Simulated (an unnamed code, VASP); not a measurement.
**One calculation of TlCl, two programs**

File INCAR:

```
SYSTEM = TlCl
ALGO = Normal
EDIFF = 1E-6
ENCUT = 500
GGA_COMPAT = .FALSE.
ISIF = 2
ISMEAR = 0
LASPH = .TRUE.
LCHARG = .FALSE.
LORBIT = 11
LORBMOM = .TRUE.
LREAL = .FALSE.
LSORBIT = .TRUE.
LWAVE = .FALSE.
MAGMOM = 0 0 0 0 0 0
NBANDS = 32
NELM = 200
PREC = Accurate
SIGMA = 0.01
```

KPOINTS

```
k-points
0
G
  6 6 6
  0 0 0
```

File POSCAR:

```
TlCl
1.0
    3.6754218021      0.0000000000      0.0000000000
    0.0000000000      3.6754218021      0.0000000000
    0.0000000000      0.0000000000      3.6754218021
Tl Cl
1 1
Direct
    0.0000000000      0.0000000000      0.0000000000
    0.5000000000      0.5000000000      0.5000000000
```

Input for the unnamed code:

```yaml
crystal:
  lattice:
    - [3.67542180211, 0.0, 0.0]
    - [0.0, 3.67542180211, 0.0]
    - [0.0, 0.0, 3.67542180211]
  atoms:
    - { symbol: Tl, position: [0.0, 0.0, 0.0] }
    - { symbol: Cl, position: [0.5, 0.5, 0.5] }
kpoints:
  mp_grid: { grid: [6, 6, 6] }
scf:
  occupations: { method: fixed }
  convergence: { dr2_threshold: 1.0e-10 }
hamiltonian:
  xc: lda
  pseudopotentials: { kind: all_electron, lapw: { basis_error: 0.0005 } }
magnetization:
  noncollinear: true
  spin_orbit: true
output:
  forces: true
  stress: true
  eigenstates:
    kpoints:
      - [0.0, 0.0, 0.0]
      - [0.5, 0.5, 0.5]
      - [0.0, 0.0, 0.5]
      - [0.0, 0.5, 0.0]
      - [0.5, 0.0, 0.0]
      - [-0.5, -0.5, 0.0]
      - [-0.5, 0.0, -0.5]
      - [0.0, -0.5, -0.5]
  eigenvalues: true
```

Alike in both runs: task single point; functional LDA; k mesh 6 × 6 × 6; non-collinear spin, spin-orbit coupling.

```csv
,VASP,unnamed code
version,VASP 6.6.1,unnamed code
potentials or method,"VASP PAW LDA potentials, release 64 (Tl_d, Cl), cutoff 500 eV",all-electron LAPW
occupations,"gaussian, width 0.01 eV",fixed
```

```tsv
	VASP	unnamed code	unnamed code less VASP
pressure (GPa)	0.4	0.4	-0.07
```

LDA's correlation is that of Perdew and Zunger in VASP and of Perdew and Wang (1992) in the unnamed code. The unnamed code ran all-electron here, and VASP with PAW potentials.

How long it took:

- unnamed code: 67 s of wall time on 1 thread of an Arm Neoverse V2, started by `dft run input.yaml --threads 1 --pin off --max-ram 3072MiB --backend cpu --events-out ev --progress --plain --runs-dir out`.

Each time is that of a single run on a shared host, so it is rough. A time includes anything else that the run computed. The unnamed code was a development build.
